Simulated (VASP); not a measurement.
# FeB4 (Pnnm) in VASP: single point with LDA

Aim: the single point of FeB4 with LDA.

Program: VASP 6.6.1. These are calculated values, not measurements. Logs are shortened: lines on timing, memory, paths and dates and some standing lists are left out, and cuts for length are marked.

**1. The cell of the first run**

Symmetry: Pnnm, No. 58, orthorhombic system. The conventional cell has a = 4.431 Å, b = 5.221 Å, c = 2.965 Å, α = 90.00°, β = 90.00°, γ = 90.00°. Within 2.6 Å of Fe (site symmetry 2/m) lie 12 B at 1.97 to 2.21 Å. B (site symmetry m) has 4 B at 1.69 to 1.85 Å and 3 Fe at 1.97 to 2.09 Å within 2.2 Å. B (site symmetry m) has 5 B at 1.69 to 1.95 Å and 3 Fe at 2.08 to 2.21 Å within 2.3 Å.

**2. Single point, LDA**

The input, INCAR:

```
ALGO = Normal ; EDIFF = 1E-6
ENCUT = 690 ; GGA_COMPAT = F
ISIF = 2 ; ISMEAR = 0
LASPH = T ; LCHARG = T
LELF = T ; LREAL = F
LVHAR = T ; LWAVE = F
NBANDS = 39 ; NELM = 120
PREC = Accurate ; SIGMA = 0.1
```

The input, KPOINTS:

```
k-points
0
Gamma
  8 8 12
```

The input, POSCAR:

```
FeB4
1.0
    4.4308716790      0.0000000000      0.0000000000
    0.0000000000      5.2210312399      0.0000000000
    0.0000000000      0.0000000000      2.9652170551
Fe B
2 8
Direct
    0.0000000000      0.0000000000      0.0000000000
    0.5000000000      0.5000000000      0.5000000000
    0.2502568012      0.3125978090      0.0000000000
    0.7497431988      0.6874021910      0.0000000000
    0.7502568012      0.1874021910      0.5000000000
    0.2497431988      0.8125978090      0.5000000000
    0.3384512850      0.1264317943      0.5000000000
    0.6615487150      0.8735682057      0.5000000000
    0.8384512850      0.3735682057      0.0000000000
    0.1615487150      0.6264317943      0.0000000000
```

Potentials or basis: VASP PAW LDA potentials, release 64 (Fe_sv, B).

Started as:

```sh
cat potpaw_LDA.64/Fe_sv/POTCAR potpaw_LDA.64/B/POTCAR > POTCAR
mpirun -np 1 vasp_std > vasp.out
```

OUTCAR:

```text
EDIFF = 1E-6
   ENCUT = 690
   ISIF = 2
   ISMEAR = 0
   LASPH = T
   LREAL = F
   NELM = 120
   PREC = Accurate

 ion  position               nearest neighbor table
   1  0.000  0.000  0.000-   3 1.97   4 1.97   9 2.08  10 2.08   5 2.09   6 2.09   5 2.09   6 2.09
                             7 2.21   8 2.21   7 2.21   8 2.21
   2  0.500  0.500  0.500-   5 1.97   6 1.97   7 2.08   8 2.08   3 2.09   4 2.09   3 2.09   4 2.09
                             9 2.21  10 2.21   9 2.21  10 2.21
   3  0.250  0.313  0.000-  10 1.69   7 1.82   7 1.82   9 1.85   1 1.97   2 2.09   2 2.09
   4  0.750  0.687  0.000-   9 1.69   8 1.82   8 1.82  10 1.85   1 1.97   2 2.09   2 2.09
   5  0.750  0.187  0.500-   8 1.69   9 1.82   9 1.82   7 1.85   2 1.97   1 2.09   1 2.09
   6  0.250  0.813  0.500-   7 1.69  10 1.82  10 1.82   8 1.85   2 1.97   1 2.09   1 2.09
   7  0.338  0.126  0.500-   6 1.69   3 1.82   3 1.82   5 1.85   8 1.95   2 2.08   1 2.21   1 2.21

   8  0.662  0.874  0.500-   5 1.69   4 1.82   4 1.82   6 1.85   7 1.95   2 2.08   1 2.21   1 2.21

   9  0.838  0.374  0.000-   4 1.69   5 1.82   5 1.82   3 1.85  10 1.95   1 2.08   2 2.21   2 2.21

  10  0.162  0.626  0.000-   3 1.69   6 1.82   6 1.82   4 1.85   9 1.95   1 2.08   2 2.21   2 2.21

  LATTYP: Found a simple orthorhombic cell.
 ALAT       =     2.9652170551
 B/A-ratio  =     1.4942824072
 C/A-ratio  =     1.7607585357

  Lattice vectors:

 A1 = (   0.0000000000,   0.0000000000,   2.9652170551)
 A2 = (   4.4308716790,   0.0000000000,   0.0000000000)
 A3 = (   0.0000000000,   5.2210312399,   0.0000000000)

Analysis of symmetry for initial positions (statically):
=====================================================================
 Subroutine PRICEL returns:
 Original cell was already a primitive cell.

 Routine SETGRP: Setting up the symmetry group for a
 simple orthorhombic supercell.

 Subroutine GETGRP returns: Found  8 space group operations
 (whereof  4 operations were pure point group operations)
 out of a pool of  8 trial point group operations.

The static configuration has the point symmetry C_2h.
 The point group associated with its full space group is D_2h.

Analysis of symmetry for dynamics (positions and initial velocities):
=====================================================================
 Subroutine PRICEL returns:
 Original cell was already a primitive cell.

 Routine SETGRP: Setting up the symmetry group for a
 simple orthorhombic supercell.

 Subroutine GETGRP returns: Found  8 space group operations
 (whereof  4 operations were pure point group operations)
 out of a pool of  8 trial point group operations.

The dynamic configuration has the point symmetry C_2h.
 The point group associated with its full space group is D_2h.

 Subroutine INISYM returns: Found  8 space group operations
 (whereof  4 operations are pure point group operations),
 and found     1 'primitive' translations

----------------------------------------------------------------------------------------

                                     Primitive cell

  volume of cell :      68.5965

  direct lattice vectors                    reciprocal lattice vectors
     4.430871679  0.000000000  0.000000000     0.225689226  0.000000000  0.000000000
     0.000000000  5.221031240  0.000000000     0.000000000  0.191533043  0.000000000
     0.000000000  0.000000000  2.965217055     0.000000000  0.000000000  0.337243440

  length of vectors
     4.430871679  5.221031240  2.965217055     0.225689226  0.191533043  0.337243440

  position of ions in fractional coordinates (direct lattice)
     0.000000000  0.000000000  0.000000000
     0.500000000  0.500000000  0.500000000
     0.250256801  0.312597809  0.000000000
     0.749743199  0.687402191  0.000000000
     0.750256801  0.187402191  0.500000000
     0.249743199  0.812597809  0.500000000
     0.338451285  0.126431794  0.500000000
     0.661548715  0.873568206  0.500000000
     0.838451285  0.373568206  0.000000000
     0.161548715  0.626431794  0.000000000

  ion indices of the primitive-cell ions
   primitive index   ion index
                 1           1
                 2           2
                 3           3
                 4           4
                 5           5
                 6           6
                 7           7
                 8           8
                 9           9
                10          10

----------------------------------------------------------------------------------------

 KPOINTS: k-points

Automatic generation of k-mesh.
 Grid dimensions read from file:
 generate k-points for:    8    8   12

 Generating k-lattice:

  Cartesian coordinates                     Fractional coordinates (reciprocal lattice)
     0.028211153  0.000000000  0.000000000     0.125000000  0.000000000  0.000000000
     0.000000000  0.023941630  0.000000000     0.000000000  0.125000000  0.000000000
     0.000000000  0.000000000  0.028103620     0.000000000  0.000000000  0.083333333

  Length of vectors
     0.028211153  0.023941630  0.028103620

  Shift w.r.t. Gamma in fractional coordinates (k-lattice)
     0.000000000  0.000000000  0.000000000

 Subroutine IBZKPT returns following result:
 ===========================================

 Found    175 irreducible k-points:

 Following reciprocal coordinates:
            Coordinates               Weight
  0.000000  0.000000  0.000000      1.000000
  0.125000  0.000000  0.000000      2.000000
  0.250000  0.000000  0.000000      2.000000
  0.375000  0.000000  0.000000      2.000000
  0.500000  0.000000  0.000000      1.000000
  0.000000  0.125000  0.000000      2.000000
[... 16 lines left out ...]
  0.250000  0.500000  0.000000      2.000000
  0.375000  0.500000  0.000000      2.000000
 [... further k-points ...]
   k-points           NKPTS =    175   k-points in BZ     NKDIM =    175   number of bands    NBANDS=     39
   number of dos      NEDOS =    301   number of ions     NIONS =     10
   total plane-waves  NPLWV =  53760
   dimension x,y,z NGX =    40 NGY =   48 NGZ =   28
   dimension x,y,z NGXF=    80 NGYF=   96 NGZF=   56
   ions per type =               2   8
   NGX,Y,Z   is equivalent  to a cutoff of  15.01, 15.28, 15.70 a.u.
   NGXF,Y,Z  is equivalent  to a cutoff of  30.02, 30.57, 31.40 a.u.
 SYSTEM =  unknown system
   PREC   = accura    normal or accurate (medium, high low for compatibility)
   ISTART =      0    job   : 0-new  1-cont  2-samecut
   ICHARG =      2    charge: 1-file 2-atom 10-const
   ISPIN  =      1    spin polarized calculation?
   LNONCOLLINEAR =      F non collinear calculations
   LSORBIT =      F    spin-orbit coupling
   LASPH  =      T    aspherical Exc in radial PAW
   ENCUT  =  690.0 eV  50.71 Ry    7.12 a.u.   9.49 11.18  6.35*2*pi/ulx,y,z
   NELM   =    120;   NELMIN=  2; NELMDL= -5     # of ELM steps
   EDIFF  = 0.1E-05   stopping-criterion for ELM
   LREAL  =      F    real-space projection
   EDIFFG = 0.1E-04   stopping-criterion for IOM
   NSW    =      0    number of steps for IOM
   IBRION =     -1    ionic relax: 0-MD 1-quasi-New 2-CG
   NFREE  =      0    steps in history (QN), initial steepest desc. (CG)
   ISIF   =      2    stress and relaxation
   ISYM   =      2    0-nonsym 1-usesym 2-fastsym
   POTIM  = 0.5000    time-step for ionic-motion
   TEBEG  =    0.0;   TEEND  =   0.0 temperature during run
   PSTRESS=    0.0 pullay stress
   NELECT =      56.0000    total number of electrons
   NUPDOWN=      -1.0000    fix difference up-down
   EMIN   =  10.00;   EMAX   =-10.00  energy-range for DOS
   EFERMI =   0.00;   METHOD = LEGACY
   ISMEAR =     0;   SIGMA  =   0.10  broadening in eV -4-tet -1-fermi 0-gaus
   EFERMI_NEDOS =   21; number of points for ismear=-14 and -15
   IALGO  =     38    algorithm
   IMIX   =      4    mixing-type and parameters
     AMIX     =   0.40;   BMIX     =  1.00
     AMIX_MAG =   1.60;   BMIX_MAG =  1.00
  volume/ion in A,a.u.               =       6.86        46.29
  Fermi-wavevector in a.u.,A,eV,Ry     =   1.530043  2.891361 31.851652  2.341030
  Thomas-Fermi vector in A             =   2.637580
   LORBIT       =      0    0 simple, 1 ext, 2 COOP (PROOUT), +10 PAW based schemes
   GGA     = CA    functional components
   LHFCALC =     F    Hartree Fock is set to
   AEXX    =    0.0000 exact exchange contribution
   IVDW    =     0    specifies the selected vdW correction
   LEPSILON=     F    determine dielectric tensor
   LRPA    =     F    only Hartree local field effects (RPA)
 non-spin polarized calculation
 Gauss-broadening in eV      SIGMA  =   0.10
  energy-cutoff  :      690.00
  volume of cell :       68.60
 maximum number of plane-waves:      2864
 NGX is ok and might be reduce to    40

 number of electron      56.0000007 magnetization

 Free energy of the ion-electron system (eV)
  ---------------------------------------------------
  ext. energy  EPLUGINS =         0.00000000
  ---------------------------------------------------
  free energy    TOTEN  =       -81.02791404 eV

  energy without entropy =      -81.01011461  energy(sigma->0) =      -81.01901433

 E-fermi :  10.7019     XC(G=0): -13.2844

 val. band max:       10.7004494576   @ k =   0.2500   0.0000   0.3333
 cond. band min:      10.7041282508   @ k =   0.2500   0.0000   0.2500
 fundamental gap:      0.0036787932
 Fermi energy:        10.7018834638

 k-point     1 :       0.0000    0.0000    0.0000
  band No.  band energies     occupation
      1     -76.1337      2.00000
      2     -76.1335      2.00000
      3     -43.0775      2.00000
      4     -43.0722      2.00000
      5     -42.8058      2.00000
      6     -42.8025      2.00000
[... 31 lines left out ...]
     38      17.2395      0.00000
     39      17.8073      0.00000

 k-point     2 :       0.1250    0.0000    0.0000
  band No.  band energies     occupation
      1     -76.1337      2.00000
      2     -76.1335      2.00000
      3     -43.0773      2.00000
      4     -43.0725      2.00000
      5     -42.8057      2.00000
      6     -42.8028      2.00000
[... 913 lines left out ...]
     38      17.2142      0.00000
     39      18.3186      0.00000

 k-point    24 :       0.3750    0.5000    0.0000
  band No.  band energies     occupation
      1     -76.1336      2.00000
      2     -76.1336      2.00000
      3     -43.0750      2.00000
      4     -43.0750      2.00000
      5     -42.8043      2.00000
      6     -42.8043      2.00000
[... 31 lines left out ...]
     38      17.2577      0.00000
     39      18.6138      0.00000

 [... further k-points ...]
[... 5 lines left out ...]
  --------------------------------------------------------------------------------------
  -------------------------------------------------------------------------------------
  Total       -0.0589394     -0.0431425     -0.0366723      0.0000000      0.0000000      0.0000000
  in kB       -1.3766209     -1.0076603     -0.8565391      0.0000000      0.0000000      0.0000000
  external PRESSURE =      -1.0802734 kB  Pullay stress =       0.0000000 kB

 VOLUME and BASIS-vectors are now :
 -----------------------------------------------------------------------------
  energy-cutoff  :      690.00
  volume of cell :       68.60
      direct lattice vectors                 reciprocal lattice vectors
     4.430871679  0.000000000  0.000000000     0.225689226  0.000000000  0.000000000
     0.000000000  5.221031240  0.000000000     0.000000000  0.191533043  0.000000000
     0.000000000  0.000000000  2.965217055     0.000000000  0.000000000  0.337243440

 POSITION                                       TOTAL-FORCE (eV/Angst)
 -----------------------------------------------------------------------------------
      0.00000      0.00000      0.00000         0.000000      0.000000      0.000000
      2.21544      2.61052      1.48261         0.000000      0.000000      0.000000
      1.10886      1.63208      0.00000         0.005217      0.000357      0.000000
      3.32202      3.58895      0.00000        -0.005217     -0.000357     -0.000000
      3.32429      0.97843      1.48261         0.005217     -0.000357      0.000000
      1.10658      4.24260      1.48261        -0.005217      0.000357     -0.000000
      1.49963      0.66010      1.48261        -0.006723     -0.000286      0.000000
      2.93124      4.56093      1.48261         0.006723      0.000286     -0.000000
      3.71507      1.95041      0.00000        -0.006723      0.000286      0.000000
      0.71580      3.27062      0.00000         0.006723     -0.000286     -0.000000
 -----------------------------------------------------------------------------------
    total drift:                                0.000000      0.000000     -0.000000

  FREE ENERGIE OF THE ION-ELECTRON SYSTEM (eV)
  ---------------------------------------------------
  free  energy   TOTEN  =       -81.0279140395 eV

  energy  without entropy=      -81.0101146129  energy(sigma->0) =      -81.01901433
```

Wall time 8.7 min (1 thread of AMD EPYC 9R45 (Zen 5), shared host); peak memory 0.55 GiB.

Results:

```yaml
Free_energy: -81.0279 eV
Pressure: -0.1 GPa
Largest_force: 0.007 eV/Å
Band_gap_on_the_k_mesh: zero (bands 28 and 29 overlap by 0.82 eV)
```

Forces in eV/Å, atoms in the order of the input:
```
Fe   0.000  0.000  0.000
Fe   0.000  0.000  0.000
B    0.005  0.000  0.000
B   -0.005  0.000  0.000
B    0.005  0.000  0.000
B   -0.005  0.000  0.000
B   -0.007  0.000  0.000
B    0.007  0.000  0.000
B   -0.007  0.000  0.000
B    0.007  0.000  0.000
```

Caveat: the run has no spin polarisation.
